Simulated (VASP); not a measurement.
A run of VASP 6.6.1 is set up as follows.

POSCAR

```
Ca
1.0
   -2.2131263118      2.2131263118      2.2131263118
    2.2131263118     -2.2131263118      2.2131263118
    2.2131263118      2.2131263118     -2.2131263118
Ca
1
Direct
    0.0000000000      0.0000000000      0.0000000000
```

The input INCAR.step1:

```
SYSTEM = Ca
  PREC = Accurate
  ENCUT = 520
  ISMEAR = -1
  SIGMA = 0.02
  LREAL = .False.
  LASPH = .True.
  NELM = 80
  NBANDS = 11
  GGA = PE
  ALGO = Normal
  EDIFF = 1E-4
  LWAVE = .True.
  LCHARG = .False.
```

The input INCAR.step2:

```
SYSTEM = Ca
  PREC = Accurate
  ENCUT = 520
  EDIFF = 1E-7
  ISMEAR = -1
  SIGMA = 0.02
  LREAL = .False.
  LASPH = .True.
  NELM = 80
  ALGO = Normal
  ISIF = 2
  LWAVE = .False.
  LCHARG = .True.
  METAGGA = R2SCAN
  LMIXTAU = .True.
  LELF = .True.
  LVHAR = .True.
  NBANDS = 11
  ISTART = 1
```

The input KPOINTS:

```
regular mesh
0
Gamma
  8 8 8
  0 0 0
```

Potentials or basis: VASP PAW PBE potentials, release 64 (Ca_sv).

Command:

```bash
$ cat potpaw_PBE.64/Ca_sv/POTCAR > POTCAR
$ cp INCAR.step1 INCAR
$ mpirun -np 1 vasp_std > vasp.out
$ cp INCAR.step2 INCAR
$ mpirun -np 1 vasp_std > vasp.out
```

Task: Estimate the pressure.

Result: 0.1 GPa.

Task: Predict the band gap on the k mesh.

Result: Zero (bands 5 and 6 overlap by 0.55 eV).

Caveat: the PAW data sets were made with another functional, which shifts forces and pressure a little.

Timing: the r2SCAN single point behind this took 35 s on one MPI rank of Intel Xeon Platinum 8488C (Sapphire Rapids). The host was shared with other jobs, which can slow a run.
